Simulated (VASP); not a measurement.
Here is a VASP 6.6.1 calculation.

File INCAR:

```
SYSTEM = P
ALGO = Normal ; EDIFF = 1E-6
ENCUT = 400 ; GGA = PE
GGA_COMPAT = .False. ; ISIF = 2
ISMEAR = -1 ; ISPIN = 2
LASPH = .True. ; LCHARG = .True.
LELF = .True. ; LORBIT = 11
LREAL = .False. ; LVHAR = .True.
LWAVE = .False. ; MAGMOM = 3
NBANDS = 12 ; NELM = 200
PREC = Accurate ; SIGMA = 0.1
```

Contents of KPOINTS:

```
k-points
0
Gamma
  1 1 1
  0 0 0
```

POSCAR

```
P
1.0
    8.5000000000      0.0000000000      0.0000000000
    0.0000000000      8.8000000000      0.0000000000
    0.0000000000      0.0000000000      9.1000000000
P
1
Direct
    0.4976847800      0.5047067200      0.5036090700
```

Potentials or basis: VASP PAW PBE potentials, release 64 (P).

The run is started by

```sh
$ cat potpaw_PBE.64/P/POTCAR > POTCAR
$ mpirun -np 1 vasp_gam > vasp.out
```

Task: Estimate the site moments.

Result: P +1.21 μB.

Task: What does it give for the gap between the frontier levels?

Result: 2.56 eV.

Task: What does it give for the net moment?

Result: 3.00 μB per cell.

Run time: the PBE single point behind this took 63 s on one MPI rank of Intel Xeon Platinum 8488C (Sapphire Rapids). The host was shared with other jobs.
